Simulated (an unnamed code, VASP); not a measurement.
## Two plane-wave programs on La2Zr3O

```
La Zr O
1.0
     6.03628    0.00000    0.00000
    -3.01814    5.22757    0.00000
     0.00000    0.00000    3.51343
La Zr O
2 3 1
Direct
  0.33333 0.66667 0.00000
  0.66667 0.33333 0.00000
  0.50000 0.00000 0.50000
  0.50000 0.50000 0.50000
  0.00000 0.50000 0.50000
  0.00000 0.00000 0.00000
```

Change from the starting cell: species swapped into the YCo3B2 type (P6/mmm, No. 191).

Alike in both runs: task relaxation of cell and atoms; functional PBE; k mesh 3 × 3 × 6; occupations gaussian, width 0.1 eV; no spin polarisation.

|  | VASP | unnamed code |
| --- | --- | --- |
| version | VASP 6.6.1 | unnamed code |
| potentials or method | VASP PAW PBE potentials, release 64 (La, Zr_sv, O), cutoff 600 eV | scalar-relativistic, plane waves, PAW |
| valence electrons in the cell | 64 | 64 |

VASP gave:

```
gap on the k mesh at the Fermi level, each at its own relaxed structure (eV) : none
relaxed volume (Å³/atom)                                                     : 26.13
relaxed cell length with the largest relative difference (Å)                 : 5.674
```

Q: What did the unnamed code give for the same quantities?

A: gap on the k mesh at the Fermi level, each at its own relaxed structure (eV): none; relaxed volume (Å³/atom): 27.44; relaxed cell length with the largest relative difference (Å): 6.181.

A gap of «none» marks a metal or a gap that the smearing closes. One of these differences is far larger than is usual between the two programs; its cause wasn't traced.

The k mesh is coarse, so the values compare programs but aren't converged. Spin-orbit coupling is off throughout. Noted on VASP's run: the volume moved by over 15 %.

Run times:

|  | VASP | unnamed code |
| --- | --- | --- |
| wall time | not given | 50 s |
| run on | 1 core | 1 thread |
| processor | Intel Xeon 6975P-C (Granite Rapids) | AMD EPYC 9R45 (Zen 5) |
| launch command | `mpirun -np 1 vasp_std > vasp.out` | `dft run input.yaml --threads 1 --pin off --max-ram 2560MiB --backend cpu --events-out ev --progress --plain --runs-dir out` |

Each run was timed once on a shared host, so it is rough. The unnamed code's time covers its whole relaxation, of 22 steps. The unnamed code was a development build. These times show the scale of the cost.
